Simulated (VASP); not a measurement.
# HgC2S2N2 (C2/m) in VASP: single point with PBE+D3(BJ)

Aim: the single point of HgC2S2N2 with PBE+D3(BJ).

Program: VASP 6.6.1. These are calculated values, not measurements. Logs are shortened: lines on timing, memory, paths and dates and some standing lists are left out, and cuts for length are marked.

### 1 The cell of the first run

The structure is monoclinic, space group C2/m (No. 12). Conventional cell: a = 10.883 Å, b = 4.006 Å, c = 6.444 Å, α = 90.00°, β = 95.89°, γ = 90.00°. Within 3.2 Å of Hg (site symmetry 2/m) lie 2 S at 2.43 Å and 4 N at 2.75 Å and 2 C at 3.11 Å. C (site symmetry m) has 1 N at 1.18 Å and 1 S at 1.66 Å within 1.7 Å. Within 2.2 Å of S (site symmetry m) lie 1 C at 1.66 Å. N (site symmetry m) has 1 C at 1.18 Å within 1.6 Å.

### 2 Single point, PBE+D3(BJ)

File INCAR:

```
SYSTEM = HgC2S2N2
PREC = Accurate ; ENCUT = 700
EDIFF = 1E-6 ; ISMEAR = 0
SIGMA = 0.02 ; LREAL = .False.
LASPH = .True. ; NELM = 120
ALGO = Normal ; ISIF = 2
LWAVE = .False. ; LCHARG = .False.
GGA = PE ; IVDW = 12
NBANDS = 34 ; GGA_COMPAT = .False.
```

File KPOINTS:

```
Automatic mesh
0
Gamma
  6 6 4
  0 0 0
```

File POSCAR:

```
HgC2S2N2
1.0
    5.4416647892     -2.0028447655     -0.0291603838
    5.4416647892      2.0028447655     -0.0291603838
   -0.6266976189      0.0000000000      6.4137613688
Hg C S N
1 2 2 2
Direct
    0.0000000000      0.0000000000      0.0000000000
    0.2670591063      0.2670591063      0.2234310163
    0.7329408937      0.7329408937      0.7765689837
    0.1337483458      0.1337483458      0.3264127392
    0.8662516542      0.8662516542      0.6735872608
    0.3637958271      0.3637958271      0.1567943673
    0.6362041729      0.6362041729      0.8432056327
```

Potentials or basis: VASP PAW PBE potentials, release 64 (Hg_sv_GW, C, S, N).

The run is started by

```bash
$ cat potpaw_PBE.64/Hg_sv_GW/POTCAR potpaw_PBE.64/C/POTCAR potpaw_PBE.64/S/POTCAR potpaw_PBE.64/N/POTCAR > POTCAR
$ mpirun -np 1 vasp_std > vasp.out
```

OUTCAR:

```text
SYSTEM = HgC2S2N2
   PREC = Accurate
   ENCUT = 700
   EDIFF = 1E-6
   ISMEAR = 0
   LREAL = .False.
   LASPH = .True.
   NELM = 120
   ISIF = 2
   GGA = PE
   IVDW = 12
 IVDW          = 12

 ion  position               nearest neighbor table
   1  0.000  0.000  0.000-   4 2.43   5 2.43
   2  0.267  0.267  0.223-   6 1.18   4 1.66
   3  0.733  0.733  0.777-   7 1.18   5 1.66
   4  0.134  0.134  0.326-   2 1.66   1 2.43
   5  0.866  0.866  0.674-   3 1.66   1 2.43
   6  0.364  0.364  0.157-   2 1.18
   7  0.636  0.636  0.843-   3 1.18

  LATTYP: Found a base centered monoclinic cell.
 ALAT       =    10.8834858397
 B/A-ratio  =     0.3680520736
 C/A-ratio  =     0.5921178638
 COS(beta)  =    -0.1025801180

  Lattice vectors:

 A1 = (   5.4416647892,  -2.0028447655,  -0.0291603838)
 A2 = (   5.4416647892,   2.0028447655,  -0.0291603838)
 A3 = (  -0.6266976189,   0.0000000000,   6.4137613688)

Analysis of symmetry for initial positions (statically):
=====================================================================
 Subroutine PRICEL returns:
 Original cell was already a primitive cell.

 Routine SETGRP: Setting up the symmetry group for a
 base centered monoclinic supercell.

 Subroutine GETGRP returns: Found  4 space group operations
 (whereof  4 operations were pure point group operations)
 out of a pool of  4 trial point group operations.

The static configuration has the point symmetry C_2h.

Analysis of symmetry for dynamics (positions and initial velocities):
=====================================================================
 Subroutine PRICEL returns:
 Original cell was already a primitive cell.

 Routine SETGRP: Setting up the symmetry group for a
 base centered monoclinic supercell.

 Subroutine GETGRP returns: Found  4 space group operations
 (whereof  4 operations were pure point group operations)
 out of a pool of  4 trial point group operations.

The dynamic configuration has the point symmetry C_2h.

 Subroutine INISYM returns: Found  4 space group operations
 (whereof  4 operations are pure point group operations),
 and found     1 'primitive' translations

----------------------------------------------------------------------------------------

                                     Primitive cell

  volume of cell :     139.7315

  direct lattice vectors                    reciprocal lattice vectors
     5.441664789 -2.002844765 -0.029160384     0.091931782 -0.249644909  0.008982783
     5.441664789  2.002844765 -0.029160384     0.091931782  0.249644909  0.008982783
    -0.626697619  0.000000000  6.413761369     0.000835942  0.000000000  0.155996431

  length of vectors
     5.798616487  5.798616487  6.444306386     0.266185506  0.266185506  0.155998671

  position of ions in fractional coordinates (direct lattice)
     0.000000000  0.000000000  0.000000000
     0.267059106  0.267059106  0.223431016
     0.732940894  0.732940894  0.776568984
     0.133748346  0.133748346  0.326412739
     0.866251654  0.866251654  0.673587261
     0.363795827  0.363795827  0.156794367
     0.636204173  0.636204173  0.843205633

  ion indices of the primitive-cell ions
   primitive index   ion index
                 1           1
                 2           2
                 3           3
                 4           4
                 5           5
                 6           6
                 7           7

----------------------------------------------------------------------------------------

 KPOINTS: Automatic mesh

Automatic generation of k-mesh.
 Grid dimensions read from file:
 generate k-points for:    6    6    4

 Generating k-lattice:

  Cartesian coordinates                     Fractional coordinates (reciprocal lattice)
     0.015321964 -0.041607485  0.001497131     0.166666667  0.000000000  0.000000000
     0.015321964  0.041607485  0.001497131     0.000000000  0.166666667  0.000000000
     0.000208985  0.000000000  0.038999108    -0.000000000 -0.000000000  0.250000000

  Length of vectors
     0.044364251  0.044364251  0.038999668

  Shift w.r.t. Gamma in fractional coordinates (k-lattice)
     0.000000000  0.000000000  0.000000000

 Subroutine IBZKPT returns following result:
 ===========================================

 Found     47 irreducible k-points:

 Following reciprocal coordinates:
            Coordinates               Weight
  0.000000  0.000000  0.000000      1.000000
  0.166667  0.000000  0.000000      4.000000
  0.333333 -0.000000  0.000000      4.000000
  0.500000 -0.000000  0.000000      2.000000
  0.166667  0.166667  0.000000      2.000000
  0.333333  0.166667  0.000000      4.000000
[... 16 lines left out ...]
 -0.333333  0.166667  0.250000      4.000000
 -0.166667  0.166667  0.250000      4.000000
 [... further k-points ...]
   k-points           NKPTS =     47   k-points in BZ     NKDIM =     47   number of bands    NBANDS=     34
   number of dos      NEDOS =    301   number of ions     NIONS =      7
   total plane-waves  NPLWV = 140000
   dimension x,y,z NGX =    50 NGY =   50 NGZ =   56
   dimension x,y,z NGXF=   100 NGYF=  100 NGZF=  112
   ions per type =               1   2   2   2
   NGX,Y,Z   is equivalent  to a cutoff of  14.33, 14.33, 14.45 a.u.
   NGXF,Y,Z  is equivalent  to a cutoff of  28.67, 28.67, 28.89 a.u.
 SYSTEM =  HgC2S2N2
   PREC   = accura    normal or accurate (medium, high low for compatibility)
   ISTART =      0    job   : 0-new  1-cont  2-samecut
   ICHARG =      2    charge: 1-file 2-atom 10-const
   ISPIN  =      1    spin polarized calculation?
   LNONCOLLINEAR =      F non collinear calculations
   LSORBIT =      F    spin-orbit coupling
   LASPH  =      T    aspherical Exc in radial PAW
   ENCUT  =  700.0 eV  51.45 Ry    7.17 a.u.  12.51 12.51 13.90*2*pi/ulx,y,z
   NELM   =    120;   NELMIN=  2; NELMDL= -5     # of ELM steps
   EDIFF  = 0.1E-05   stopping-criterion for ELM
   LREAL  =      F    real-space projection
   EDIFFG = 0.1E-04   stopping-criterion for IOM
   NSW    =      0    number of steps for IOM
   IBRION =     -1    ionic relax: 0-MD 1-quasi-New 2-CG
   NFREE  =      0    steps in history (QN), initial steepest desc. (CG)
   ISIF   =      2    stress and relaxation
   ISYM   =      2    0-nonsym 1-usesym 2-fastsym
   POTIM  = 0.5000    time-step for ionic-motion
   TEBEG  =    0.0;   TEEND  =   0.0 temperature during run
   PSTRESS=    0.0 pullay stress
   NELECT =      50.0000    total number of electrons
   NUPDOWN=      -1.0000    fix difference up-down
   EMIN   =  10.00;   EMAX   =-10.00  energy-range for DOS
   EFERMI =   0.00;   METHOD = LEGACY
   ISMEAR =     0;   SIGMA  =   0.02  broadening in eV -4-tet -1-fermi 0-gaus
   EFERMI_NEDOS =   21; number of points for ismear=-14 and -15
   IALGO  =     38    algorithm
   IMIX   =      4    mixing-type and parameters
     AMIX     =   0.40;   BMIX     =  1.00
     AMIX_MAG =   1.60;   BMIX_MAG =  1.00
  volume/ion in A,a.u.               =      19.96       134.71
  Fermi-wavevector in a.u.,A,eV,Ry     =   1.162251  2.196336 18.379131  1.350828
  Thomas-Fermi vector in A             =   2.298814
   LORBIT       =      0    0 simple, 1 ext, 2 COOP (PROOUT), +10 PAW based schemes
   GGA     = PE    functional components
   LHFCALC =     F    Hartree Fock is set to
   AEXX    =    0.0000 exact exchange contribution
   IVDW    =    12    specifies the selected vdW correction
   LEPSILON=     F    determine dielectric tensor
   LRPA    =     F    only Hartree local field effects (RPA)
 non-spin polarized calculation
 Gauss-broadening in eV      SIGMA  =   0.02
  energy-cutoff  :      700.00
  volume of cell :      139.73
 maximum number of plane-waves:      5917
   NGX = 25   NGY = 25   NGZ = 27

 number of electron      49.9999998 magnetization

 Free energy of the ion-electron system (eV)
  ---------------------------------------------------
  ext. energy  EPLUGINS =         0.00000000
  ---------------------------------------------------
  free energy    TOTEN  =       -41.39971282 eV

  energy without entropy =      -41.39971282  energy(sigma->0) =      -41.39971282

 E-fermi :   1.0544     XC(G=0):  -8.4223

 val. band max:        0.7460241993   @ k =   0.5000   0.5000   0.0000
 cond. band min:       2.9500478205   @ k =   0.0000   0.0000   0.0000
 fundamental gap:      2.2040236213
 Fermi energy:         1.0543703008

 k-point     1 :       0.0000    0.0000    0.0000
  band No.  band energies     occupation
      1    -113.0286      2.00000
      2     -61.5387      2.00000
      3     -61.3607      2.00000
      4     -61.2933      2.00000
      5     -16.5812      2.00000
      6     -16.3730      2.00000
[... 26 lines left out ...]
     33       7.9994      0.00000
     34       8.2305      0.00000

 k-point     2 :       0.1667    0.0000    0.0000
  band No.  band energies     occupation
      1    -113.0286      2.00000
      2     -61.5386      2.00000
      3     -61.3607      2.00000
      4     -61.2934      2.00000
      5     -16.5551      2.00000
      6     -16.3772      2.00000
[... 26 lines left out ...]
     33       8.3767      0.00000
     34       8.7694      0.00000

 k-point     3 :       0.3333   -0.0000    0.0000
  band No.  band energies     occupation
      1    -113.0286      2.00000
      2     -61.5386      2.00000
      3     -61.3606      2.00000
      4     -61.2937      2.00000
      5     -16.4940      2.00000
      6     -16.3942      2.00000
[... 26 lines left out ...]
     33       8.0087      0.00000
     34       8.7460      0.00000
[... 704 lines left out ...]
 k-point    23 :      -0.3333    0.1667    0.2500
  band No.  band energies     occupation
      1    -113.0286      2.00000
      2     -61.5386      2.00000
      3     -61.3606      2.00000
      4     -61.2938      2.00000
      5     -16.4354      2.00000
      6     -16.4302      2.00000
[... 26 lines left out ...]
     33       7.6379      0.00000
     34       9.0189      0.00000

 k-point    24 :      -0.1667    0.1667    0.2500
  band No.  band energies     occupation
      1    -113.0286      2.00000
      2     -61.5386      2.00000
      3     -61.3606      2.00000
      4     -61.2937      2.00000
      5     -16.4912      2.00000
      6     -16.4009      2.00000
[... 26 lines left out ...]
     33       7.7880      0.00000
     34       9.0477      0.00000

 [... further k-points ...]

------------------------ aborting loop because EDIFF is reached ----------------------------------------

 Edisp (eV)   -1.17995

 E8    (eV) :    -0.4093

  FORCE on cell =-STRESS in cart. coord.  units (eV):
  Direction    XX          YY          ZZ          XY          YZ          ZX
  --------------------------------------------------------------------------------------
  -------------------------------------------------------------------------------------
  Total      -0.10695    -0.15500    -0.17437     0.00000     0.00000    -0.01948
  in kB      -1.22632    -1.77722    -1.99935     0.00000     0.00000    -0.22334
  external pressure =       -1.67 kB  Pullay stress =        0.00 kB

 VOLUME and BASIS-vectors are now :
 -----------------------------------------------------------------------------
  energy-cutoff  :      700.00
  volume of cell :      139.73
      direct lattice vectors                 reciprocal lattice vectors
     5.441664789 -2.002844765 -0.029160384     0.091931782 -0.249644909  0.008982783
     5.441664789  2.002844765 -0.029160384     0.091931782  0.249644909  0.008982783
    -0.626697619  0.000000000  6.413761369     0.000835942  0.000000000  0.155996431

 POSITION                                       TOTAL-FORCE (eV/Angst)
 -----------------------------------------------------------------------------------
      0.00000      0.00000      0.00000         0.000000      0.000000     -0.000000
      2.76647      0.00000      1.41746        -0.448537      0.000000      0.185279
      7.49016      0.00000      4.93798         0.448537      0.000000     -0.185279
      1.25107      0.00000      2.08573         0.170054      0.000000     -0.085759
      9.00557      0.00000      4.26971        -0.170054      0.000000      0.085759
      3.86105      0.00000      0.98442         0.273704      0.000000     -0.108393
      6.39558      0.00000      5.37102        -0.273704      0.000000      0.108393
 -----------------------------------------------------------------------------------
    total drift:                                0.000000      0.000000     -0.000000

  FREE ENERGIE OF THE ION-ELECTRON SYSTEM (eV)
  ---------------------------------------------------
  free  energy   TOTEN  =       -42.5796636829 eV

  energy  without entropy=      -42.5796636829  energy(sigma->0) =      -42.57966368
```

Run time: 10 min. Hardware: 1 thread of AMD EPYC 7R43 (Zen 3), shared host; peak memory 0.57 GiB.

What came out:

```
Free energy                : -42.5797 eV
Pressure                   : -0.2 GPa
Largest force              : 0.485 eV/Å
Band gap on the k mesh     : 2.20 eV (least direct gap 2.35 eV)
Dispersion energy per atom : -0.169 eV
```

Forces on the atoms (eV/Å):
```
Hg   0.000  0.000  0.000
C   -0.449  0.000  0.185
C    0.449  0.000 -0.185
S    0.170  0.000 -0.086
S   -0.170  0.000  0.086
N    0.274  0.000 -0.108
N   -0.274  0.000  0.108
```

Caveat: spin-orbit coupling is left out, which moves the levels of the heavy elements. Expect the measured gap to be larger: semilocal functionals such as PBE lack the derivative discontinuity.
